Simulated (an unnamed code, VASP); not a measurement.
Two plane-wave programs on SnO

File INCAR:

```
SYSTEM = SnO
PREC     = Accurate       ! precision mode
ENCUT    = 600            ! plane-wave cutoff, eV
EDIFF    = 1E-6           ! SCF threshold, eV
ISMEAR   = 0              ! smearing method
SIGMA    = 0.01           ! smearing width, eV
LREAL    = .False.        ! projectors in reciprocal space
LASPH    = .True.         ! aspherical terms in the spheres
NELM     = 60             ! most SCF steps
ALGO     = Normal         ! electronic algorithm
ISIF     = 3              ! what is computed and relaxed
LWAVE    = .False.        ! write WAVECAR
LCHARG   = .False.        ! write CHGCAR
GGA      = PS             ! functional
IVDW     = 12             ! dispersion correction
IBRION   = 2              ! ionic algorithm
NSW      = 80             ! ionic steps
EDIFFG   = -0.03          ! ionic threshold
```

KPOINTS

```
Automatic mesh
0
Gamma
  6 4 6
  0 0 0
```

File POSCAR:

```
SnO
1.0
    3.3550050000      0.0000000000      0.0000000000
    0.0000000000      5.6741040000      0.0000000000
    0.0000000000      0.0000000000      4.2219700000
Sn O
2 2
Direct
    0.0000000000      0.2319090000      0.5131440000
    0.5000000000      0.7680910000      0.0131440000
    0.0000000000      0.8912500000      0.7368570000
    0.5000000000      0.1087500000      0.2368570000
```

Input for the unnamed code:

```yaml
crystal:
  lattice:
    - [3.355005, 0.0, 0.0]
    - [0.0, 5.674104, 0.0]
    - [0.0, 0.0, 4.22197]
  atoms:
    - { symbol: Sn, position: [0.0, 0.231909, 0.513144] }
    - { symbol: Sn, position: [0.5, 0.768091, 0.013144] }
    - { symbol: O, position: [0.0, 0.89125, 0.736857] }
    - { symbol: O, position: [0.5, 0.10875, 0.236857] }
kpoints:
  mp_grid:
    grid: [6, 4, 6]
hamiltonian:
  xc: pbesol
  dispersion: d3bj
scf:
  occupations:
    method: fixed
relax:
  f_tol: 0.03
  cell: {}
```

Alike in both runs: task relaxation of cell and atoms; functional PBEsol; dispersion D3(BJ); k mesh 6 × 4 × 6; no spin polarisation.

|  | VASP | unnamed code |
| --- | --- | --- |
| version | VASP 6.6.1 | unnamed code |
| potentials or method | VASP PAW PBE potentials, release 64 (Sn_d, O) | plane waves, PAW |
| plane-wave cutoff (eV) | 600 | 420 |
| occupations | gaussian, width 0.01 eV | fixed |
| valence electrons in the cell | 40 | 40 |

|  | VASP | unnamed code | unnamed code less VASP |
| --- | --- | --- | --- |
| relaxed volume (Å³/atom) | 16.64 | 16.81 | +0.165 |
| relaxed length of the cell vector where the two differ most in proportion (Å) | 3.614 | 3.638 | +0.0237 |

VASP's potentials were made for PBE, not for PBEsol.

Noted on VASP's run: the volume moved by over 15 %.
